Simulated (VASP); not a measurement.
Write the native input for VASP 6.6.1 that does the following.

* Task: single point
* Functional: PBE
* Dispersion: D3(BJ)
* Potentials or basis: VASP PAW PBE potentials, release 64 (Zr_sv, S)
* Cutoff: 400 eV
* k mesh: 9 × 9 × 1
* Occupations: gaussian, width 0.02 eV
* Spin: no spin polarisation
* Dipole correction: yes
* Further INCAR settings: ALGO = Normal; EDIFF = 1e-06; NBANDS = 19; NELMDL = -8

The structure of ZrS2 lies in POSCAR:

```
ZrS2
1.0
    3.7190000000      0.0000000000      0.0000000000
   -1.8595000000      3.2207484767      0.0000000000
    0.0000000000      0.0000000000     32.0000000000
Zr S
1 2
Direct
    0.0000000000      0.0000000000      0.5000000000
    0.3333333333      0.6666666667      0.5492343750
    0.3333333333      0.6666666667      0.4507656250
```

These files were run (other wordings do the same):

INCAR

```
SYSTEM = ZrS2
  PREC = Accurate
  ENCUT = 400
  EDIFF = 1E-6
  ISMEAR = 0
  SIGMA = 0.02
  LREAL = .FALSE.
  LASPH = .TRUE.
  NELM = 120
  ALGO = Normal
  ISIF = 2
  LWAVE = .FALSE.
  LCHARG = .TRUE.
  LDIPOL = .TRUE.
  IDIPOL = 3
  DIPOL = 0.5 0.5 0.500
  GGA = PE
  IVDW = 12
  LELF = .TRUE.
  LVHAR = .TRUE.
  LVACPOTAV = .TRUE.
  NBANDS = 19
  GGA_COMPAT = .FALSE.
  NELMDL = -8
```

KPOINTS

```
regular mesh
0
G
  9 9 1
  0 0 0
```

Potentials or basis: VASP PAW PBE potentials, release 64 (Zr_sv, S).

Command:

```bash
$ cat potpaw_PBE.64/Zr_sv/POTCAR potpaw_PBE.64/S/POTCAR > POTCAR
$ mpirun -np 1 vasp_std > vasp.out
```

Results of the run:

| Item | Value |
| --- | --- |
| Largest force | 0.572 eV/Å |
| Band gap on the k mesh | 0.98 eV (least direct gap 1.18 eV) |
| Dispersion energy per atom | -0.228 eV |

Run time: 2.9 min on 1 thread of Intel Xeon 8259CL, with other jobs on the host, peak memory 0.37 GiB.
